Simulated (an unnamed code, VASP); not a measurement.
# One calculation of Ni3Pt, two programs

The input INCAR:

```
ALGO = Normal
EDIFF = 1E-6
ENCUT = 520
GGA = CA
ISIF = 2
ISMEAR = -1
LASPH = T
LCHARG = F
LREAL = F
LWAVE = F
NBANDS = 28
NELM = 80
PREC = Accurate
SIGMA = 0.05
```

Contents of KPOINTS:

```
k-points
0
Gamma
  9 9 9
```

POSCAR

```
Ni3Pt
1.0
    3.6245667900      0.0000000000      0.0000000000
    0.0000000000      3.6245667900      0.0000000000
    0.0000000000      0.0000000000      3.6245667900
Ni Pt
3 1
Direct
    0.5000000000      0.0000000000      0.5000000000
    0.0000000000      0.5000000000      0.5000000000
    0.5000000000      0.5000000000      0.0000000000
    0.0000000000      0.0000000000      0.0000000000
```

Input for the unnamed code:

```yaml
crystal:
  lattice:
    - [3.62456679, 0.0, 0.0]
    - [0.0, 3.62456679, 0.0]
    - [0.0, 0.0, 3.62456679]
  atoms:
    - { symbol: Ni, position: [0.5, 0.0, 0.5] }
    - { symbol: Ni, position: [0.0, 0.5, 0.5] }
    - { symbol: Ni, position: [0.5, 0.5, 0.0] }
    - { symbol: Pt, position: [0.0, 0.0, 0.0] }
kpoints:
  mp_grid: { grid: [9, 9, 9] }
scf:
  occupations: { method: fermi_dirac, width: 0.05 }
  lower_state_search: "off"
hamiltonian:
  xc: lda
  pseudopotentials: { kind: paw }
output:
  forces: true
  stress: true
  eigenvalues: true
```

Alike in both runs: task single point; functional LDA; k mesh 9 × 9 × 9; occupations fermi-dirac, width 0.05 eV; no spin polarisation.

|  | VASP | unnamed code |
| --- | --- | --- |
| version | VASP 6.6.1 | unnamed code |
| potentials or method | VASP PAW LDA potentials, release 64 (Ni, Pt) | PAW with the unnamed code's default frozen-core files, scalar-relativistic |
| plane-wave cutoff (eV) | 520 | 420 |
| valence electrons in the cell | 40 | 72 |

|  | VASP | unnamed code | unnamed code less VASP |
| --- | --- | --- | --- |
| pressure (GPa) | -12.9 | -13.3 | -0.35 |

LDA's correlation is that of Perdew and Zunger in VASP and of Perdew and Wang (1992) in the unnamed code. VASP's potentials hold 40 valence electrons a cell and the unnamed code's 72, so a difference there can come from the potentials and not from the codes.

Spin-orbit coupling is off throughout.

How long it took:

|  | unnamed code | VASP |
| --- | --- | --- |
| wall time | 1.3 s | not given |
| run on | 2 threads | 1 core |
| processor | Intel Xeon Platinum 8581C (Emerald Rapids) | Intel Xeon Platinum 8488C (Sapphire Rapids) |
| launch command | `dft run input.yaml --threads 2 --pin off --max-ram 6144MiB --backend cpu --events-out ev --progress --plain --runs-dir out` | `mpirun -np 1 vasp_std > vasp.out` |

Each time is that of a single run on a shared host, so it is rough. A run may also have computed things that aren't shown. The unnamed code was a development build. These times show the scale of the cost.
